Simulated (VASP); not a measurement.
# CrO2 (P6_3/mmc) in VASP: single point with PBEsol

Aim: the single point of CrO2 with PBEsol.

All numbers are computed with VASP 6.6.1; they aren't measurements. Logs are shortened: lines on timing, memory, paths and dates and some standing lists are left out, and cuts for length are marked.

## 1. The cell of the first run

Symmetry: P6_3/mmc, No. 194, hexagonal system. The conventional cell has a = 2.588 Å, b = 2.588 Å, c = 10.962 Å, α = 90.00°, β = 90.00°, γ = 120.00°. Cr (site symmetry -6m2) has 6 O at 1.88 Å and 6 Cr at 2.59 Å within 2.6 Å. Within 2.6 Å of O (site symmetry 3m) lie 3 Cr at 1.88 Å and 7 O at 2.30 to 2.59 Å.

## 2. Single point, PBEsol

File INCAR:

```
SYSTEM = CrO2
  PREC = Accurate
  ENCUT = 700
  EDIFF = 1E-6
  ISMEAR = 0
  SIGMA = 0.01
  LREAL = .False.
  LASPH = .True.
  NELM = 120
  ALGO = Normal
  ISIF = 2
  LWAVE = .False.
  LCHARG = .False.
  GGA = PS
  NBANDS = 35
  GGA_COMPAT = .False.
```

File KPOINTS:

```
regular mesh
0
Gamma
  18 18 4
  0 0 0
```

File POSCAR:

```
CrO2
1.0
    2.5875545350      0.0000000000      0.0000000000
   -1.2937772675      2.2408879610      0.0000000000
    0.0000000000      0.0000000000     10.9624474644
Cr O
2 4
Direct
    0.6666666667      0.3333333333      0.2500000000
    0.3333333333      0.6666666667      0.7500000000
    0.6666666667      0.3333333333      0.6452127640
    0.3333333333      0.6666666667      0.3547872360
    0.6666666667      0.3333333333      0.8547872360
    0.3333333333      0.6666666667      0.1452127640
```

Potentials or basis: VASP PAW PBE potentials, release 64 (Cr_sv, O).

The run is started by

```bash
cat potpaw_PBE.64/Cr_sv/POTCAR potpaw_PBE.64/O/POTCAR > POTCAR
mpirun -np 1 vasp_std > vasp.out
```

OUTCAR:

```text
SYSTEM = CrO2
   PREC = Accurate
   ENCUT = 700
   EDIFF = 1E-6
   ISMEAR = 0
   LREAL = .False.
   LASPH = .True.
   NELM = 120
   ISIF = 2
   GGA = PS

 ion  position               nearest neighbor table
   1  0.667  0.333  0.250-   4 1.88   6 1.88   4 1.88   6 1.88   4 1.88   6 1.88
   2  0.333  0.667  0.750-   3 1.88   5 1.88   3 1.88   5 1.88   3 1.88   5 1.88
   3  0.667  0.333  0.645-   2 1.88   2 1.88   2 1.88
   4  0.333  0.667  0.355-   1 1.88   1 1.88   1 1.88
   5  0.667  0.333  0.855-   2 1.88   2 1.88   2 1.88
   6  0.333  0.667  0.145-   1 1.88   1 1.88   1 1.88

  LATTYP: Found a hexagonal cell.
 ALAT       =     2.5875545350
 C/A-ratio  =     4.2366053801

  Lattice vectors:

 A1 = (   2.5875545350,   0.0000000000,   0.0000000000)
 A2 = (  -1.2937772675,   2.2408879610,   0.0000000000)
 A3 = (   0.0000000000,   0.0000000000,  10.9624474644)

Analysis of symmetry for initial positions (statically):
=====================================================================
 Subroutine PRICEL returns:
 Original cell was already a primitive cell.

 Routine SETGRP: Setting up the symmetry group for a
 hexagonal supercell.

 Subroutine GETGRP returns: Found 24 space group operations
 (whereof 12 operations were pure point group operations)
 out of a pool of 24 trial point group operations.

The static configuration has the point symmetry D_3d.
 The point group associated with its full space group is D_6h.

Analysis of symmetry for dynamics (positions and initial velocities):
=====================================================================
 Subroutine PRICEL returns:
 Original cell was already a primitive cell.

 Routine SETGRP: Setting up the symmetry group for a
 hexagonal supercell.

 Subroutine GETGRP returns: Found 24 space group operations
 (whereof 12 operations were pure point group operations)
 out of a pool of 24 trial point group operations.

The dynamic configuration has the point symmetry D_3d.
 The point group associated with its full space group is D_6h.

 Subroutine INISYM returns: Found 24 space group operations
 (whereof 12 operations are pure point group operations),
 and found     1 'primitive' translations

----------------------------------------------------------------------------------------

                                     Primitive cell

  volume of cell :      63.5649

  direct lattice vectors                    reciprocal lattice vectors
[... 98 lines left out ...]
   NSW    =      0    number of steps for IOM
   IBRION =     -1    ionic relax: 0-MD 1-quasi-New 2-CG
   NFREE  =      0    steps in history (QN), initial steepest desc. (CG)
   ISIF   =      2    stress and relaxation
   ISYM   =      2    0-nonsym 1-usesym 2-fastsym
   POTIM  = 0.5000    time-step for ionic-motion
   TEBEG  =    0.0;   TEEND  =   0.0 temperature during run
   PSTRESS=    0.0 pullay stress
   NELECT =      52.0000    total number of electrons
   NUPDOWN=      -1.0000    fix difference up-down
   EMIN   =  10.00;   EMAX   =-10.00  energy-range for DOS
   EFERMI =   0.00;   METHOD = LEGACY
   ISMEAR =     0;   SIGMA  =   0.01  broadening in eV -4-tet -1-fermi 0-gaus
   EFERMI_NEDOS =   21; number of points for ismear=-14 and -15
   IALGO  =     38    algorithm
   IMIX   =      4    mixing-type and parameters
     AMIX     =   0.40;   BMIX     =  1.00
     AMIX_MAG =   1.60;   BMIX_MAG =  1.00
  volume/ion in A,a.u.               =      10.59        71.49
  Fermi-wavevector in a.u.,A,eV,Ry     =   1.531100  2.893359 31.895691  2.344267
  Thomas-Fermi vector in A             =   2.638491
   LORBIT       =      0    0 simple, 1 ext, 2 COOP (PROOUT), +10 PAW based schemes
   GGA     = PS    functional components
   LHFCALC =     F    Hartree Fock is set to
   AEXX    =    0.0000 exact exchange contribution
   IVDW    =     0    specifies the selected vdW correction
   LEPSILON=     F    determine dielectric tensor
   LRPA    =     F    only Hartree local field effects (RPA)
 non-spin polarized calculation
 Gauss-broadening in eV      SIGMA  =   0.01
  energy-cutoff  :      700.00
  volume of cell :       63.56
 maximum number of plane-waves:      2724
 NGX is ok and might be reduce to    24
   NGX = 11   NGY = 11   NGZ = 47

 number of electron      51.9999982 magnetization

 Free energy of the ion-electron system (eV)
  ---------------------------------------------------
  ext. energy  EPLUGINS =         0.00000000
  ---------------------------------------------------
  free energy    TOTEN  =       -52.63006314 eV

  energy without entropy =      -52.63006314  energy(sigma->0) =      -52.63006314

 E-fermi :   5.5588     XC(G=0): -11.0266

 val. band max:        5.3953593548   @ k =   0.0000   0.0000   0.0000
 cond. band min:       5.7057080042   @ k =   0.3333   0.3333   0.2500
 fundamental gap:      0.3103486494
 Fermi energy:         5.5587618678

 k-point     1 :       0.0000    0.0000    0.0000
  band No.  band energies     occupation
      1     -67.5568      2.00000
      2     -67.5568      2.00000
      3     -38.9739      2.00000
      4     -38.9739      2.00000
      5     -38.7047      2.00000
      6     -38.7047      2.00000
[... 901 lines left out ...]
     34       8.5511      0.00000
     35      16.3536      0.00000

 [... further k-points ...]

------------------------ aborting loop because EDIFF is reached ----------------------------------------

  FORCE on cell =-STRESS in cart. coord.  units (eV):
  Direction    XX          YY          ZZ          XY          YZ          ZX
  --------------------------------------------------------------------------------------
  -------------------------------------------------------------------------------------
  Total       -0.0321073     -0.0321073     -0.0469310      0.0000000     -0.0000000      0.0000000
  in kB       -0.8092761     -0.8092761     -1.1829132      0.0000000     -0.0000000      0.0000000
  external PRESSURE =      -0.9338218 kB  Pullay stress =       0.0000000 kB

 VOLUME and BASIS-vectors are now :
 -----------------------------------------------------------------------------
  energy-cutoff  :      700.00
  volume of cell :       63.56
      direct lattice vectors                 reciprocal lattice vectors
     2.587554535  0.000000000  0.000000000     0.386465285  0.223125836  0.000000000
    -1.293777268  2.240887961  0.000000000     0.000000000  0.446251672  0.000000000
     0.000000000  0.000000000 10.962447464     0.000000000  0.000000000  0.091220506

 POSITION                                       TOTAL-FORCE (eV/Angst)
 -----------------------------------------------------------------------------------
      1.29378      0.74696      2.74061         0.000000      0.000000      0.000000
     -0.00000      1.49393      8.22184         0.000000     -0.000000      0.000000
      1.29378      0.74696      7.07311        -0.000000      0.000000     -0.022978
     -0.00000      1.49393      3.88934        -0.000000     -0.000000      0.022978
      1.29378      0.74696      9.37056        -0.000000      0.000000      0.022978
     -0.00000      1.49393      1.59189         0.000000     -0.000000     -0.022978
 -----------------------------------------------------------------------------------
    total drift:                               -0.000000      0.000000     -0.000000

  FREE ENERGIE OF THE ION-ELECTRON SYSTEM (eV)
  ---------------------------------------------------
  free  energy   TOTEN  =       -52.6300631380 eV

  energy  without entropy=      -52.6300631380  energy(sigma->0) =      -52.63006314
```

OSZICAR:

```text
N       E                     dE             d eps       ncg     rms          rms(c)
DAV:   1     0.101666110226E+04    0.10167E+04   -0.33828E+04  9775   0.486E+03
DAV:   2     0.403108139497E+02   -0.97635E+03   -0.94142E+03  9952   0.951E+02
DAV:   3    -0.586335729403E+02   -0.98944E+02   -0.96229E+02 10772   0.292E+02
DAV:   4    -0.653805184436E+02   -0.67469E+01   -0.66779E+01 14063   0.658E+01
DAV:   5    -0.668394518511E+02   -0.14589E+01   -0.14575E+01 12537   0.201E+01    0.440E+01
DAV:   6    -0.726162919144E+02   -0.57768E+01   -0.99270E+01 13996   0.183E+02    0.757E+01
DAV:   7    -0.526327989520E+02    0.19983E+02   -0.55035E+01 14270   0.148E+02    0.666E+00
DAV:   8    -0.525812436621E+02    0.51555E-01   -0.47614E+00 13018   0.209E+01    0.440E+00
DAV:   9    -0.526267256400E+02   -0.45482E-01   -0.72478E-01 13883   0.487E+00    0.240E+00
DAV:  10    -0.526374993507E+02   -0.10774E-01   -0.14484E-01 14462   0.594E+00    0.135E+00
DAV:  11    -0.526303104499E+02    0.71889E-02   -0.48548E-02 14973   0.415E+00    0.398E-01
DAV:  12    -0.526303825751E+02   -0.72125E-04   -0.51506E-03 14777   0.140E+00    0.250E-01
DAV:  13    -0.526300545866E+02    0.32799E-03   -0.97665E-04 14618   0.530E-01    0.216E-01
DAV:  14    -0.526300713761E+02   -0.16789E-04   -0.96197E-05 10920   0.107E-01    0.123E-01
DAV:  15    -0.526300675908E+02    0.37853E-05   -0.23662E-05 14119   0.514E-02    0.795E-02
DAV:  16    -0.526300648046E+02    0.27862E-05   -0.41497E-06  7811   0.172E-02    0.479E-02
DAV:  17    -0.526300631951E+02    0.16095E-05   -0.40176E-06  8417   0.323E-02    0.620E-03
DAV:  18    -0.526300631380E+02    0.57138E-07   -0.11459E-06  4982   0.117E-02
   1 F= -.52630063E+02 E0= -.52630063E+02  d E =-.113517E-97
```

It took 6.7 min on 1 thread of Intel Xeon Platinum 8259CL at 2.50GHz (Skylake/Cascade Lake), shared host; peak memory 0.43 GiB.

Results:

| Item | Value |
| --- | --- |
| Free energy | -52.6301 eV |
| Pressure | -0.1 GPa |
| Largest force | 0.023 eV/Å |
| Band gap on the k mesh | 0.31 eV (least direct gap 1.56 eV) |

Forces in eV/Å, atoms in the order of the input:
```
Cr   0.000  0.000  0.000
Cr   0.000  0.000  0.000
O    0.000  0.000 -0.023
O    0.000  0.000  0.023
O    0.000  0.000  0.023
O    0.000  0.000 -0.023
```

Levels at points of the mesh, in eV from the valence-band top:
| k point | band 24 | band 25 | band 26 | band 27 | band 28 | band 29 |
| --- | --- | --- | --- | --- | --- | --- |
| (0.00, 0.00, 0.00) | -2.49 | -0.32 | 0.00 | 1.56 | 1.56 | 1.57 |
| (0.50, 0.00, 0.00) | -2.88 | -1.35 | -1.32 | 0.95 | 0.96 | 1.26 |
| (0.00, 0.00, 0.50) | -2.89 | -0.14 | -0.14 | 1.56 | 1.56 | 1.56 |
| (0.50, 0.00, 0.50) | -2.89 | -1.34 | -1.34 | 0.96 | 0.96 | 1.27 |

Caveat: the PAW data sets were made with another functional, which shifts forces and pressure a little; the run has no spin polarisation. A k mesh can miss the band edges.
